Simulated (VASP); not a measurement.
# Na3HfScSi2SO12 (Cc) in VASP: further runs

The runs below take Na3HfScSi2SO12 through electric field gradients, with PBE, r2SCAN.

Everything below comes from runs of VASP 6.6.1. Logs are shortened: lines on timing, memory, paths and dates and some standing lists are left out, and cuts for length are marked.

## 1. The cell of the first run

Symmetry: Cc, No. 9, monoclinic system. The conventional cell has a = 15.843 Å, b = 9.132 Å, c = 9.259 Å, α = 90.00°, β = 125.14°, γ = 90.00°. Within 3.6 Å of Na (site symmetry 1) lie 10 O at 2.36 to 3.48 Å and 3 Si at 3.07 to 3.55 Å and 1 S at 3.13 Å and 1 Sc at 3.14 Å and 1 Hf at 3.24 Å and 2 Na at 3.28 to 3.57 Å. Within 4.2 Å of Na (site symmetry 1) lie 14 O at 2.39 to 4.20 Å and 3 Si at 2.93 to 3.61 Å and 2 S at 3.25 to 3.91 Å and 2 Sc at 3.27 to 4.09 Å and 2 Na at 3.48 to 3.64 Å and 2 Hf at 3.50 to 3.79 Å. Within 3.1 Å of Na (site symmetry 1) lie 6 O at 2.36 to 2.87 Å. Hf (site symmetry 1) has 6 O at 1.97 to 2.31 Å within 2.6 Å. Within 2.7 Å of Sc (site symmetry 1) lie 6 O at 2.02 to 2.27 Å. Within 2.2 Å of Si (site symmetry 1) lie 4 O at 1.62 to 1.68 Å. Within 2.2 Å of Si (site symmetry 1) lie 4 O at 1.62 to 1.67 Å. Within 2.0 Å of S (site symmetry 1) lie 4 O at 1.47 to 1.50 Å.

## 2. Electric field gradients, PBE

Input file INCAR:

```
PREC = Accurate
ENCUT = 520
EDIFF = 1E-8
ISMEAR = -1
SIGMA = 0.02
LREAL = Auto
LASPH = True
NELM = 100
ALGO = Normal
ISIF = 2
LWAVE = False
LCHARG = False
GGA = PE
LEFG = True
NBANDS = 154
LUSENCCL = False
```

Input file KPOINTS:

```
regular mesh
0
Gamma
  3 3 3
```

Input file POSCAR:

```
Na3HfScSi2SO12
1.0
    7.9216824669     -4.5659252550      0.0000000000
    7.9216824669      4.5659252550      0.0000000000
   -5.3289057593      0.0000000000      7.5722304948
Na Hf Sc Si S O
6 2 2 4 2 24
Direct
    0.7435780900      0.8716409500      0.7273518900
    0.0987131000      0.2399712100      0.7325542800
    0.8716409500      0.7435780900      0.2273518900
    0.2399712100      0.0987131000      0.2325542800
    0.9643370200      0.4988379300      0.4838853200
    0.4988379300      0.9643370200      0.9838853200
    0.1433902600      0.6635404900      0.9415357100
    0.6635404900      0.1433902600      0.4415357100
    0.8461092400      0.3580288300      0.0566645300
    0.3580288300      0.8461092400      0.5566645300
    0.7534138400      0.5492474200      0.7611990600
    0.0500912700      0.9601192500      0.7564854300
    0.9601192500      0.0500912700      0.2564854300
    0.5492474200      0.7534138400      0.2611990600
    0.4551600600      0.2530644300      0.7476848400
    0.2530644300      0.4551600600      0.2476848400
    0.7946811000      0.5236519400      0.9406946400
    0.0129649600      0.1328307000      0.9289277700
    0.6131374700      0.2836549800      0.9012557400
    0.1328307000      0.0129649600      0.4289277700
    0.5236519400      0.7946811000      0.4406946400
    0.2836549800      0.6131374700      0.4012557400
    0.2210499800      0.4738099600      0.0826324600
    0.9896109000      0.8678651600      0.0803979700
    0.3678702000      0.7190937800      0.0926633800
    0.8678651600      0.9896109000      0.5803979700
    0.4738099600      0.2210499800      0.5826324600
    0.7190937800      0.3678702000      0.5926633800
    0.0954261300      0.4367437700      0.2391623600
    0.9398427500      0.2262189100      0.2358581000
    0.7364520900      0.5917272200      0.2418921500
    0.2262189100      0.9398427500      0.7358581000
    0.4367437700      0.0954261300      0.7391623600
    0.5917272200      0.7364520900      0.7418921500
    0.9376634300      0.5526265200      0.7662928400
    0.0622063900      0.7774921900      0.7660253600
    0.2867448600      0.4073912300      0.7668361700
    0.7774921900      0.0622063900      0.2660253600
    0.5526265200      0.9376634300      0.2662928400
    0.4073912300      0.2867448600      0.2668361700
```

Potentials or basis: VASP PAW PBE potentials, release 64 (Na_pv, Hf_pv, Sc_sv, Si, S, O).

Launch:

```
$ cat potpaw_PBE.64/Na_pv/POTCAR potpaw_PBE.64/Hf_pv/POTCAR potpaw_PBE.64/Sc_sv/POTCAR potpaw_PBE.64/Si/POTCAR potpaw_PBE.64/S/POTCAR potpaw_PBE.64/O/POTCAR > POTCAR
$ mpirun -np 1 vasp_std > vasp.out
```

OUTCAR:

```text
PREC = Accurate
   ENCUT = 520
   EDIFF = 1E-8
   ISMEAR = -1
   LREAL = Auto
   LASPH = True
   NELM = 100
   ISIF = 2
   GGA = PE

 ion  position               nearest neighbor table
   1  0.744  0.872  0.727-  34 2.36   7 3.24
   2  0.099  0.240  0.733-  12 2.93
   3  0.872  0.744  0.227-  31 2.36   8 3.24
   4  0.240  0.099  0.233-  13 2.93
   5  0.964  0.499  0.484-  31 2.36
   6  0.499  0.964  0.984-  34 2.36
   7  0.143  0.664  0.942-  24 1.97  25 1.98  36 2.00  35 2.10  37 2.25  23 2.31   1 3.24  12 3.45

   8  0.664  0.143  0.442-  26 1.97  28 1.98  38 2.00  39 2.10  40 2.25  27 2.31   3 3.24  13 3.45

   9  0.846  0.358  0.057-  17 2.02  18 2.05  31 2.10  30 2.12  19 2.12  29 2.27
  10  0.358  0.846  0.557-  21 2.02  20 2.05  34 2.10  32 2.12  22 2.12  33 2.27
  11  0.753  0.549  0.761-  17 1.62  34 1.63  28 1.65  35 1.68
  12  0.050  0.960  0.756-  32 1.62  18 1.63  36 1.66  26 1.67   2 2.93   7 3.45
  13  0.960  0.050  0.256-  30 1.62  20 1.63  38 1.66  24 1.67   4 2.93   8 3.45
  14  0.549  0.753  0.261-  21 1.62  31 1.63  25 1.65  39 1.68
  15  0.455  0.253  0.748-  19 1.47  27 1.49  33 1.49  37 1.50
  16  0.253  0.455  0.248-  22 1.47  23 1.49  29 1.49  40 1.50
  17  0.795  0.524  0.941-  11 1.62   9 2.02
  18  0.013  0.133  0.929-  12 1.63   9 2.05
  19  0.613  0.284  0.901-  15 1.47   9 2.12
  20  0.133  0.013  0.429-  13 1.63  10 2.05
  21  0.524  0.795  0.441-  14 1.62  10 2.02
  22  0.284  0.613  0.401-  16 1.47  10 2.12
  23  0.221  0.474  0.083-  16 1.49   7 2.31
  24  0.990  0.868  0.080-  13 1.67   7 1.97
  25  0.368  0.719  0.093-  14 1.65   7 1.98
  26  0.868  0.990  0.580-  12 1.67   8 1.97
  27  0.474  0.221  0.583-  15 1.49   8 2.31
  28  0.719  0.368  0.593-  11 1.65   8 1.98
  29  0.095  0.437  0.239-  16 1.49   9 2.27
  30  0.940  0.226  0.236-  13 1.62   9 2.12
  31  0.736  0.592  0.242-  14 1.63   9 2.10   3 2.36   5 2.36
  32  0.226  0.940  0.736-  12 1.62  10 2.12
  33  0.437  0.095  0.739-  15 1.49  10 2.27
  34  0.592  0.736  0.742-  11 1.63  10 2.10   1 2.36   6 2.36
  35  0.938  0.553  0.766-  11 1.68   7 2.10
  36  0.062  0.777  0.766-  12 1.66   7 2.00
  37  0.287  0.407  0.767-  15 1.50   7 2.25
  38  0.777  0.062  0.266-  13 1.66   8 2.00
  39  0.553  0.938  0.266-  14 1.68   8 2.10
[... 1690 lines left out ...]

  FORCE on cell =-STRESS in cart. coord.  units (eV):
  Direction    XX          YY          ZZ          XY          YZ          ZX
  --------------------------------------------------------------------------------------
  -------------------------------------------------------------------------------------
  Total        0.3548326      0.4901783      0.8945382      0.0000000      0.0000000      0.6682110
  in kB        1.0378488      1.4337209      2.6164320      0.0000000      0.0000000      1.9544483
  external PRESSURE =       1.6960006 kB  Pullay stress =       0.0000000 kB

 VOLUME and BASIS-vectors are now :
 -----------------------------------------------------------------------------
  energy-cutoff  :      520.00
  volume of cell :      547.77
      direct lattice vectors                 reciprocal lattice vectors
     7.921682467 -4.565925255  0.000000000     0.063117905 -0.109506830  0.044418797
     7.921682467  4.565925255  0.000000000     0.063117905  0.109506830  0.044418797
    -5.328905759  0.000000000  7.572230495    -0.000000000  0.000000000  0.132061484

 POSITION                                       TOTAL-FORCE (eV/Angst)
 -----------------------------------------------------------------------------------
      8.91926      0.58473      5.50768         0.066471     -0.025726     -0.080544
     -1.22076      0.64497      5.54707         0.005123     -0.011403     -0.090244
     11.58372     -0.58473      1.72156         0.066471      0.025726     -0.080544
      1.44369     -0.64497      1.76095         0.005123      0.011403     -0.090244
      9.01223     -2.12543      3.66409        -0.128372      0.063064      0.003028
      6.34778      2.12543      7.45021        -0.128372     -0.063064      0.003028
[... 32 lines left out ...]
     10.38655      1.75805      2.01643         0.013298      0.012567     -0.090589
      4.07678     -0.55086      2.02054         0.047009      0.191869     -0.098153
 -----------------------------------------------------------------------------------
    total drift:                                0.000603     -0.000000      0.019277

  FREE ENERGIE OF THE ION-ELECTRON SYSTEM (eV)
  ---------------------------------------------------
  free  energy   TOTEN  =      -291.0648570426 eV

  energy  without entropy=     -291.0648570426  energy(sigma->0) =     -291.06485704

 Electric field gradients (V/A^2)
---------------------------------------------------------------------
 ion       V_xx      V_yy      V_zz      V_xy      V_xz      V_yz
---------------------------------------------------------------------
   1      -7.343     3.146     4.197     7.683    -2.643     6.916
   2       3.783   -12.026     8.243   -12.056    -0.546    -5.011
   3      -7.343     3.146     4.197    -7.683    -2.643    -6.916
   4       3.783   -12.026     8.243    12.056    -0.546     5.011
   5       8.434     5.785   -14.219    -4.001    -1.133     1.777
   6       8.434     5.785   -14.219     4.001    -1.133    -1.777
[... 32 lines left out ...]
  39      30.149    -5.619   -24.530    32.721     5.251     5.347
  40     -71.662   133.256   -61.594    36.939    -1.132   -25.053
---------------------------------------------------------------------

 Electric field gradients after diagonalization (V/A^2)
 (convention: |V_zz| > |V_xx| > |V_yy|)
----------------------------------------------------------------------
 ion       V_xx      V_yy      V_zz     asymmetry (V_yy - V_xx)/ V_zz
----------------------------------------------------------------------
   1      11.332     1.966   -13.298       0.704
   2      11.644     7.688   -19.332       0.205
   3      11.332     1.966   -13.298       0.704
   4      11.644     7.688   -19.332       0.205
   5      11.474     2.929   -14.403       0.593
   6      11.474     2.929   -14.403       0.593
[... 32 lines left out ...]
  39     -27.043   -23.214    50.257       0.076
  40     -78.827   -63.912   142.740       0.104
----------------------------------------------------------------------

           NMR quadrupolar parameters

 Cq : quadrupolar parameter    Cq=e*Q*V_zz/h
 eta: asymmetry parameters     (V_yy - V_xx)/ V_zz
 Q  : nuclear electric quadrupole moment in mb (millibarn)
----------------------------------------------------------------------
 ion       Cq(MHz)       eta       Q (mb)
----------------------------------------------------------------------
   1      -0.032       0.704       1.000
   2      -0.047       0.205       1.000
   3      -0.032       0.704       1.000
   4      -0.047       0.205       1.000
   5      -0.035       0.593       1.000
   6      -0.035       0.593       1.000
[... 32 lines left out ...]
  39       0.122       0.076       1.000
  40       0.345       0.104       1.000
----------------------------------------------------------------------
```

stdout:

```text
Offloading initialized ...    1 GPUs detected
 POSCAR found type information on POSCAR NaHfScSiS O
 POSCAR found :  6 types and      40 ions
 scaLAPACK will be used selectively (only on CPU)
 LDA part: xc-table for (Slater+PW92), standard interpolation
 POSCAR, INCAR and KPOINTS ok, starting setup
 FFT: planning ... GRIDC
 FFT: planning ... GRID_SOFT
 FFT: planning ... GRID
 WAVECAR not read
 entering main loop
ion   1
     0.0000330    -0.1569847    -0.1360987    -0.0839744     0.0488721     0.0907434
     0.0000455    -0.1569847    -0.1360987    -0.0839744     0.0488721     0.0907434
     0.0000627    -0.1569847    -0.1360987    -0.0839744     0.0488721     0.0907434
     0.0000863    -0.1569847    -0.1360987    -0.0839744     0.0488721     0.0907434

     0.0000330    -6.6229028    -5.9163451    -3.3127436     2.2521908     4.3539185
     0.0000455    -6.6228994    -5.9163422    -3.3127420     2.2521896     4.3539163
     0.0000627    -6.6228938    -5.9163371    -3.3127392     2.2521877     4.3539126
     0.0000863    -6.6228845    -5.9163288    -3.3127345     2.2521845     4.3539064
[... 100 lines left out ...]
ion  11
     0.0000353     1.3426617     0.0467721     0.0509689    -1.1611167    -1.2058704
     0.0000487     1.3426617     0.0467721     0.0509689    -1.1611167    -1.2058704
     0.0000670     1.3426617     0.0467721     0.0509689    -1.1611167    -1.2058704
     0.0000923     1.3426617     0.0467721     0.0509689    -1.1611167    -1.2058704

     0.0000353    11.0333136    -2.9671791    -0.2494956   -10.3892530   -10.1318538
     0.0000487    11.0333027    -2.9671756    -0.2494952   -10.3892425   -10.1318437
     0.0000670    11.0332843    -2.9671697    -0.2494946   -10.3892250   -10.1318268
     0.0000923    11.0332539    -2.9671600    -0.2494936   -10.3891960   -10.131
```

It took 1.7 min on 1 × NVIDIA H100 80GB with 1 thread of Intel Xeon 8481C, shared host; peak memory 1.8 GiB.

What came out:

```yaml
Free_energy: -291.0649 eV
Pressure: 0.2 GPa
Largest_force: 0.488 eV/Å
Band_gap_on_the_k_mesh: 4.21 eV
Largest_electric_field_gradient_by_atom: Na -13.3, -19.3, -14.4 (each value once); Hf -254.9; Sc +71.3; Si +20.4, +21.8 (each value once); S -7.4; O +46.9, +47.3, +133.3, +143.2, +48.6, +45.1, +140.4, +53.3, +54.3, +50.3, +52.0, +142.7 (each value once) V/Å²
```

Forces in eV/Å, atoms in the order of the input:
```
Na   0.066 -0.026 -0.081
Na   0.005 -0.011 -0.090
Na   0.066  0.026 -0.081
Na   0.005  0.011 -0.090
Na  -0.128  0.063  0.003
Na  -0.128 -0.063  0.003
Hf   0.019  0.097 -0.009
Hf   0.019 -0.097 -0.009
Sc   0.062  0.036  0.064
Sc   0.062 -0.036  0.064
Si  -0.006  0.020  0.020
Si  -0.101 -0.022 -0.044
Si  -0.101  0.022 -0.044
Si  -0.006 -0.020  0.020
S   -0.298  0.264 -0.282
S   -0.298 -0.264 -0.282
O    0.076  0.000  0.113
O    0.014 -0.087  0.019
O    0.194  0.023  0.120
O    0.014  0.087  0.019
O    0.076  0.000  0.113
O    0.194 -0.023  0.120
O   -0.093  0.004  0.036
O    0.020 -0.023  0.005
O   -0.050 -0.056  0.040
O    0.020  0.023  0.005
O   -0.093 -0.004  0.036
O   -0.050  0.056  0.040
O    0.169 -0.051  0.128
O   -0.010 -0.020  0.097
O    0.006 -0.030  0.067
O   -0.010  0.020  0.097
O    0.169  0.051  0.128
O    0.006  0.030  0.067
O    0.013 -0.013 -0.091
O   -0.008 -0.021 -0.019
O    0.047 -0.192 -0.098
O   -0.008  0.021 -0.019
O    0.013  0.013 -0.091
O    0.047  0.192 -0.098
```

Electric field gradients, principal values (V/Å²):
| atom | least | middle | greatest (by size) |
| --- | --- | --- | --- |
| 1 Na | 1.966 | 11.332 | -13.298 |
| 2 Na | 7.688 | 11.644 | -19.332 |
| 3 Na | 1.966 | 11.332 | -13.298 |
| 4 Na | 7.688 | 11.644 | -19.332 |
| 5 Na | 2.929 | 11.474 | -14.403 |
| 6 Na | 2.929 | 11.474 | -14.403 |
| 7 Hf | 81.935 | 172.954 | -254.889 |
| 8 Hf | 81.935 | 172.954 | -254.889 |
| 9 Sc | -24.596 | -46.687 | 71.283 |
| 10 Sc | -24.596 | -46.687 | 71.283 |
| 11 Si | -0.476 | -19.967 | 20.443 |
| 12 Si | -3.157 | -18.688 | 21.845 |
| 13 Si | -3.157 | -18.688 | 21.845 |
| 14 Si | -0.476 | -19.967 | 20.443 |
| 15 S | 1.477 | 5.937 | -7.414 |
| 16 S | 1.477 | 5.937 | -7.414 |
| 17 O | -18.124 | -28.746 | 46.869 |
| 18 O | -19.746 | -27.532 | 47.278 |
| 19 O | -60.928 | -72.400 | 133.328 |
| 20 O | -19.746 | -27.532 | 47.278 |
| 21 O | -18.124 | -28.746 | 46.869 |
| 22 O | -60.928 | -72.400 | 133.328 |
| 23 O | -65.372 | -77.803 | 143.175 |
| 24 O | -18.327 | -30.284 | 48.611 |
| 25 O | -15.789 | -29.292 | 45.081 |
| 26 O | -18.327 | -30.284 | 48.611 |
| 27 O | -65.372 | -77.803 | 143.175 |
| 28 O | -15.789 | -29.292 | 45.081 |
| 29 O | -66.157 | -74.224 | 140.381 |
| 30 O | -23.509 | -29.761 | 53.271 |
| 31 O | -14.979 | -39.367 | 54.346 |
| 32 O | -23.509 | -29.761 | 53.271 |
| 33 O | -66.157 | -74.224 | 140.381 |
| 34 O | -14.979 | -39.367 | 54.346 |
| 35 O | -23.214 | -27.043 | 50.257 |
| 36 O | -22.152 | -29.835 | 51.987 |
| 37 O | -63.912 | -78.827 | 142.740 |
| 38 O | -22.152 | -29.835 | 51.987 |
| 39 O | -23.214 | -27.043 | 50.257 |
| 40 O | -63.912 | -78.827 | 142.740 |

Caveat: without QUAD_EFG the Cq values of the log hold for a quadrupole moment of 1 mb, not for the nuclei; spin-orbit coupling is left out, which moves the levels of the heavy elements. A k mesh can miss the band edges.

[end of part 1 of 2]
